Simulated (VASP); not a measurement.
# Bi3O (Im-3m) in VASP: single point with PBE

Aim: the single point of Bi3O with PBE.

All numbers are computed with VASP 6.6.1; they aren't measurements. Logs are shortened: lines on timing, memory, paths and dates and some standing lists are left out, and cuts for length are marked.

### Step 1. The cell of the first run

It takes space group Im-3m (No. 229, cubic). Conventional cell: a = 6.088 Å, b = 6.088 Å, c = 6.088 Å, α = 90.00°, β = 90.00°, γ = 90.00°. Bi (site symmetry 4/mmm) has 4 Bi at 3.04 Å and 2 O at 3.04 Å within 4.0 Å. Within 4.0 Å of O (site symmetry m-3m) lie 6 Bi at 3.04 Å.

The cell was generated, and may not be a known phase.

### Step 2. Single point, PBE

File INCAR:

```
SYSTEM = Bi3O
PREC = Accurate
ENCUT = 600
EDIFF = 1E-6
ISMEAR = 0
SIGMA = 0.2
LREAL = .FALSE.
LASPH = .TRUE.
NELM = 120
ALGO = Normal
ISIF = 2
LWAVE = .FALSE.
LCHARG = .FALSE.
GGA = PE
NBANDS = 34
GGA_COMPAT = .FALSE.
```

File KPOINTS:

```
Automatic mesh
0
G
  5 5 5
  0 0 0
```

File POSCAR:

```
Bi3O
1.0
   -3.0440234626      3.0440234626      3.0440234626
    3.0440234626     -3.0440234626      3.0440234626
    3.0440234626      3.0440234626     -3.0440234626
Bi O
3 1
Direct
    0.0000000000      0.5000000000      0.5000000000
    0.5000000000      0.0000000000      0.5000000000
    0.5000000000      0.5000000000      0.0000000000
    0.0000000000      0.0000000000      0.0000000000
```

Potentials or basis: VASP PAW PBE potentials, release 64 (Bi_d, O).

The run is started by

```
> cat potpaw_PBE.64/Bi_d/POTCAR potpaw_PBE.64/O/POTCAR > POTCAR
> mpirun -np 1 vasp_std > vasp.out
```

OUTCAR:

```text
SYSTEM = Bi3O
   PREC = Accurate
   ENCUT = 600
   EDIFF = 1E-6
   ISMEAR = 0
   LREAL = .FALSE.
   LASPH = .TRUE.
   NELM = 120
   ISIF = 2
   GGA = PE

 ion  position               nearest neighbor table
   1  0.000  0.500  0.500-   2 3.04   3 3.04   3 3.04   2 3.04
   2  0.500  0.000  0.500-   1 3.04   3 3.04   3 3.04   1 3.04
   3  0.500  0.500  0.000-   1 3.04   2 3.04   2 3.04   1 3.04
   4  0.000  0.000  0.000-

  LATTYP: Found a body centered cubic cell.
 ALAT       =     6.0880469252

  Lattice vectors:

 A1 = (  -3.0440234626,   3.0440234626,   3.0440234626)
 A2 = (   3.0440234626,  -3.0440234626,   3.0440234626)
 A3 = (   3.0440234626,   3.0440234626,  -3.0440234626)

Analysis of symmetry for initial positions (statically):
=====================================================================
 Subroutine PRICEL returns:
 Original cell was already a primitive cell.

 Routine SETGRP: Setting up the symmetry group for a
 body centered cubic supercell.

 Subroutine GETGRP returns: Found 48 space group operations
 (whereof 48 operations were pure point group operations)
 out of a pool of 48 trial point group operations.

The static configuration has the point symmetry O_h .

Analysis of symmetry for dynamics (positions and initial velocities):
=====================================================================
 Subroutine PRICEL returns:
 Original cell was already a primitive cell.

 Routine SETGRP: Setting up the symmetry group for a
 body centered cubic supercell.

 Subroutine GETGRP returns: Found 48 space group operations
 (whereof 48 operations were pure point group operations)
 out of a pool of 48 trial point group operations.

The dynamic configuration has the point symmetry O_h .

 Subroutine INISYM returns: Found 48 space group operations
 (whereof 48 operations are pure point group operations),
 and found     1 'primitive' translations

----------------------------------------------------------------------------------------

                                     Primitive cell

  volume of cell :     112.8246

  direct lattice vectors                    reciprocal lattice vectors
    -3.044023463  3.044023463  3.044023463     0.000000000  0.164256290  0.164256290
     3.044023463 -3.044023463  3.044023463     0.164256290  0.000000000  0.164256290
     3.044023463  3.044023463 -3.044023463     0.164256290  0.164256290  0.000000000

  length of vectors
     5.272403297  5.272403297  5.272403297     0.232293473  0.232293473  0.232293473

  position of ions in fractional coordinates (direct lattice)
     0.000000000  0.500000000  0.500000000
     0.500000000  0.000000000  0.500000000
     0.500000000  0.500000000  0.000000000
     0.000000000  0.000000000  0.000000000

  ion indices of the primitive-cell ions
   primitive index   ion index
                 1           1
                 2           2
                 3           3
                 4           4

----------------------------------------------------------------------------------------

 KPOINTS: Automatic mesh

Automatic generation of k-mesh.
 Grid dimensions read from file:
 generate k-points for:    5    5    5

 Generating k-lattice:

  Cartesian coordinates                     Fractional coordinates (reciprocal lattice)
     0.000000000  0.032851258  0.032851258     0.200000000  0.000000000  0.000000000
     0.032851258  0.000000000  0.032851258     0.000000000  0.200000000  0.000000000
     0.032851258  0.032851258  0.000000000     0.000000000  0.000000000  0.200000000

  Length of vectors
     0.046458695  0.046458695  0.046458695

  Shift w.r.t. Gamma in fractional coordinates (k-lattice)
     0.000000000  0.000000000  0.000000000

 Subroutine IBZKPT returns following result:
 ===========================================

 Found     10 irreducible k-points:

 Following reciprocal coordinates:
            Coordinates               Weight
  0.000000  0.000000  0.000000      1.000000
  0.200000  0.000000  0.000000     12.000000
  0.400000  0.000000  0.000000     12.000000
  0.200000  0.200000  0.000000     24.000000
  0.400000  0.200000  0.000000     24.000000
  0.200000  0.200000  0.200000      8.000000
 -0.200000  0.200000  0.200000      6.000000
 -0.400000  0.400000  0.200000     24.000000
 -0.400000 -0.400000  0.200000      8.000000
 -0.400000  0.400000  0.400000      6.000000
   k-points           NKPTS =     10   k-points in BZ     NKDIM =     10   number of bands    NBANDS=     34
   number of dos      NEDOS =    301   number of ions     NIONS =      4
   total plane-waves  NPLWV =  74088
   dimension x,y,z NGX =    42 NGY =   42 NGZ =   42
   dimension x,y,z NGXF=    84 NGYF=   84 NGZF=   84
   ions per type =               3   1
   NGX,Y,Z   is equivalent  to a cutoff of  13.24, 13.24, 13.24 a.u.
   NGXF,Y,Z  is equivalent  to a cutoff of  26.49, 26.49, 26.49 a.u.
 SYSTEM =  Bi3O
   PREC   = accura    normal or accurate (medium, high low for compatibility)
   ISTART =      0    job   : 0-new  1-cont  2-samecut
   ICHARG =      2    charge: 1-file 2-atom 10-const
   ISPIN  =      1    spin polarized calculation?
   LNONCOLLINEAR =      F non collinear calculations
   LSORBIT =      F    spin-orbit coupling
   LASPH  =      T    aspherical Exc in radial PAW
   ENCUT  =  600.0 eV  44.10 Ry    6.64 a.u.  10.53 10.53 10.53*2*pi/ulx,y,z
   NELM   =    120;   NELMIN=  2; NELMDL= -5     # of ELM steps
   EDIFF  = 0.1E-05   stopping-criterion for ELM
   LREAL  =      F    real-space projection
   EDIFFG = 0.1E-04   stopping-criterion for IOM
   NSW    =      0    number of steps for IOM
   IBRION =     -1    ionic relax: 0-MD 1-quasi-New 2-CG
   NFREE  =      0    steps in history (QN), initial steepest desc. (CG)
   ISIF   =      2    stress and relaxation
   ISYM   =      2    0-nonsym 1-usesym 2-fastsym
   POTIM  = 0.5000    time-step for ionic-motion
   TEBEG  =    0.0;   TEEND  =   0.0 temperature during run
   PSTRESS=    0.0 pullay stress
   NELECT =      51.0000    total number of electrons
   NUPDOWN=      -1.0000    fix difference up-down
   EMIN   =  10.00;   EMAX   =-10.00  energy-range for DOS
   EFERMI =   0.00;   METHOD = LEGACY
   ISMEAR =     0;   SIGMA  =   0.20  broadening in eV -4-tet -1-fermi 0-gaus
   EFERMI_NEDOS =   21; number of points for ismear=-14 and -15
   IALGO  =     38    algorithm
   IMIX   =      4    mixing-type and parameters
     AMIX     =   0.40;   BMIX     =  1.00
     AMIX_MAG =   1.60;   BMIX_MAG =  1.00
  volume/ion in A,a.u.               =      28.21       190.34
  Fermi-wavevector in a.u.,A,eV,Ry     =   1.256407  2.374264 21.477581  1.578558
  Thomas-Fermi vector in A             =   2.390116
   LORBIT       =      0    0 simple, 1 ext, 2 COOP (PROOUT), +10 PAW based schemes
   GGA     = PE    functional components
   LHFCALC =     F    Hartree Fock is set to
   AEXX    =    0.0000 exact exchange contribution
   IVDW    =     0    specifies the selected vdW correction
   LEPSILON=     F    determine dielectric tensor
   LRPA    =     F    only Hartree local field effects (RPA)
 non-spin polarized calculation
 Gauss-broadening in eV      SIGMA  =   0.20
  energy-cutoff  :      600.00
  volume of cell :      112.82
 maximum number of plane-waves:      3781
 NGX is ok and might be reduce to    42

 number of electron      51.0000020 magnetization

 Free energy of the ion-electron system (eV)
  ---------------------------------------------------
  ext. energy  EPLUGINS =         0.00000000
  ---------------------------------------------------
  free energy    TOTEN  =       -15.91137321 eV

  energy without entropy =      -15.88767266  energy(sigma->0) =      -15.89952293

 E-fermi :   5.7996     XC(G=0):  -9.7122

 val. band max:        5.7863816540   @ k =   0.4000   0.2000   0.0000
 cond. band min:       6.5279072860   @ k =   0.2000   0.0000   0.0000
 fundamental gap:      0.7415256320
 Fermi energy:         5.7995607458

 k-point     1 :       0.0000    0.0000    0.0000
  band No.  band energies     occupation
      1     -17.3162      2.00000
      2     -17.3162      2.00000
      3     -17.1560      2.00000
      4     -17.1253      2.00000
      5     -17.1253      2.00000
      6     -17.1253      2.00000
[... 26 lines left out ...]
     33      12.5083      0.00000
     34      12.5083      0.00000

 k-point     2 :       0.2000    0.0000    0.0000
  band No.  band energies     occupation
      1     -17.2995      2.00000
      2     -17.2590      2.00000
      3     -17.1352      2.00000
      4     -17.1118      2.00000
      5     -17.1103      2.00000
      6     -17.0996      2.00000
[... 26 lines left out ...]
     33      11.3086      0.00000
     34      12.5557      0.00000

 k-point     3 :       0.4000    0.0000    0.0000
  band No.  band energies     occupation
      1     -17.2761      2.00000
      2     -17.1093      2.00000
      3     -17.0837      2.00000
      4     -17.0786      2.00000
      5     -17.0657      2.00000
      6     -17.0375      2.00000
[... 26 lines left out ...]
     33      12.8487      0.00000
     34      13.1658      0.00000

 k-point     4 :       0.2000    0.2000    0.0000
  band No.  band energies     occupation
      1     -17.2603      2.00000
      2     -17.1878      2.00000
      3     -17.0940      2.00000
      4     -17.0774      2.00000
      5     -17.0695      2.00000
      6     -17.0689      2.00000
[... 26 lines left out ...]
     33      12.4110      0.00000
     34      12.5426      0.00000

 k-point     5 :       0.4000    0.2000    0.0000
  band No.  band energies     occupation
      1     -17.2313      2.00000
      2     -17.0916      2.00000
      3     -17.0738      2.00000
      4     -17.0654      2.00000
      5     -17.0601      2.00000
      6     -17.0234      2.00000
[... 26 lines left out ...]
     33      13.7987      0.00000
     34      13.9188      0.00000

 k-point     6 :       0.2000    0.2000    0.2000
  band No.  band energies     occupation
      1     -17.1081      2.00000
      2     -17.1081      2.00000
      3     -17.0599      2.00000
      4     -17.0345      2.00000
      5     -17.0304      2.00000
      6     -17.0304      2.00000
[... 26 lines left out ...]
     33      13.2795      0.00000
     34      13.2795      0.00000

 k-point     7 :      -0.2000    0.2000    0.2000
  band No.  band energies     occupation
      1     -17.3180      2.00000
      2     -17.2241      2.00000
      3     -17.1191      2.00000
      4     -17.0851      2.00000
      5     -17.0851      2.00000
      6     -17.0803      2.00000
[... 26 lines left out ...]
     33      12.7572      0.00000
     34      12.7572      0.00000

 k-point     8 :      -0.4000    0.4000    0.2000
  band No.  band energies     occupation
      1     -17.3037      2.00000
      2     -17.1805      2.00000
      3     -17.1016      2.00000
      4     -17.0778      2.00000
      5     -17.0759      2.00000
      6     -17.0596      2.00000
[... 26 lines left out ...]
     33      13.9418      0.00000
     34      13.9637      0.00000

 k-point     9 :      -0.4000   -0.4000    0.2000
  band No.  band energies     occupation
      1     -17.3042      2.00000
      2     -17.1627      2.00000
      3     -17.1627      2.00000
      4     -17.0862      2.00000
      5     -17.0837      2.00000
      6     -17.0837      2.00000
[... 26 lines left out ...]
     33      13.6046      0.00000
     34      13.6046      0.00000

 k-point    10 :      -0.4000    0.4000    0.4000
  band No.  band energies     occupation
      1     -17.3513      2.00000
      2     -17.1988      2.00000
      3     -17.1701      2.00000
      4     -17.1092      2.00000
      5     -17.0958      2.00000
      6     -17.0958      2.00000
[... 26 lines left out ...]
     33      13.3847      0.00000
     34      13.3847      0.00000

------------------------ aborting loop because EDIFF is reached ----------------------------------------

  FORCE on cell =-STRESS in cart. coord.  units (eV):
  Direction    XX          YY          ZZ          XY          YZ          ZX
  --------------------------------------------------------------------------------------
  -------------------------------------------------------------------------------------
  Total       -0.0595115     -0.0595115     -0.0595115     -0.0000000     -0.0000000     -0.0000000
  in kB       -0.8450988     -0.8450988     -0.8450988     -0.0000000     -0.0000000     -0.0000000
  external PRESSURE =      -0.8450988 kB  Pullay stress =       0.0000000 kB

 VOLUME and BASIS-vectors are now :
 -----------------------------------------------------------------------------
  energy-cutoff  :      600.00
  volume of cell :      112.82
      direct lattice vectors                 reciprocal lattice vectors
    -3.044023463  3.044023463  3.044023463     0.000000000  0.164256290  0.164256290
     3.044023463 -3.044023463  3.044023463     0.164256290  0.000000000  0.164256290
     3.044023463  3.044023463 -3.044023463     0.164256290  0.164256290  0.000000000

 POSITION                                       TOTAL-FORCE (eV/Angst)
 -----------------------------------------------------------------------------------
      3.04402      0.00000      0.00000        -0.000000      0.000000     -0.000000
      0.00000      3.04402      0.00000        -0.000000     -0.000000      0.000000
      0.00000      0.00000      3.04402         0.000000     -0.000000     -0.000000
      0.00000      0.00000      0.00000        -0.000000     -0.000000      0.000000
 -----------------------------------------------------------------------------------
    total drift:                               -0.000000      0.000000      0.000000

  FREE ENERGIE OF THE ION-ELECTRON SYSTEM (eV)
  ---------------------------------------------------
  free  energy   TOTEN  =       -15.9113732058 eV

  energy  without entropy=      -15.8876726606  energy(sigma->0) =      -15.89952293
```

Wall time 66 s (1 thread of Intel Xeon (Emerald Rapids), shared host); peak memory 0.26 GiB.

Results:

| Property | Result |
| --- | --- |
| Free energy | -15.9114 eV |
| Pressure | -0.1 GPa |
| Band gap on the k mesh | zero (an odd number of electrons rules out a gap without spin polarisation) |

Caveat: spin-orbit coupling is left out, which moves the levels of the heavy elements.

The gap in the log of VASP goes by the Fermi energy; the results here count the filled bands.